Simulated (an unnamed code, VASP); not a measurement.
Two plane-wave programs on YAlSe3

```
Y Al Se
1.0
     3.69889    0.00000    0.00000
     0.00000    3.69889    0.00000
     0.00000    0.00000   10.12736
Y Al Se
1 1 3
Cartesian
  1.8494 1.8494 0.0000
  1.8494 1.8494 5.0637
  1.8494 1.8494 2.5965
  1.8494 1.8494 7.5309
  0.0000 0.0000 5.0637
```

Alike in both runs: functional PBE; k mesh 4 × 4 × 4; occupations gaussian, width 0.1 eV; no spin polarisation.

The unnamed code relaxed the structure, and its values are those at the end. VASP's run is a single point on that final structure, the one shown.

|  | VASP | unnamed code |
| --- | --- | --- |
| version | VASP 6.6.1 | unnamed code |
| potentials or method | VASP PAW PBE potentials, release 64 (Y_sv, Al, Se) | scalar-relativistic, plane waves, PAW |
| plane-wave cutoff (eV) | 500 | 420 |
| valence electrons in the cell | 32 | 62 |

The unnamed code gave:

| Quantity | Value |
| --- | --- |
| gap on the k mesh at the Fermi level (eV) | none |
| pressure (GPa) | 0.0 |
| rms of the force components (eV/Å) | 0.003 |

Q: Estimate VASP's values.

A: gap on the k mesh at the Fermi level (eV): none; pressure (GPa): 0.0; rms of the force components (eV/Å): 0.004.

A gap of «none» marks a metal or a gap that the smearing closes. VASP's potentials hold 32 valence electrons a cell and the unnamed code's 62, so a difference there can come from the potentials and not from the codes.

The k mesh is coarse, so the values compare programs but aren't converged.

Time and hardware:

- unnamed code: 120 s of wall time on 1 thread of an Intel Xeon Platinum 8259CL (Skylake/Cascade Lake), started by `dft run input.yaml --threads 1 --pin off --max-ram 2048MiB --backend cpu --events-out ev --progress --plain --runs-dir out`.

Each run was timed once on a shared host, so it is rough. The unnamed code's time covers its whole relaxation, of 18 steps. The unnamed code was a development build.
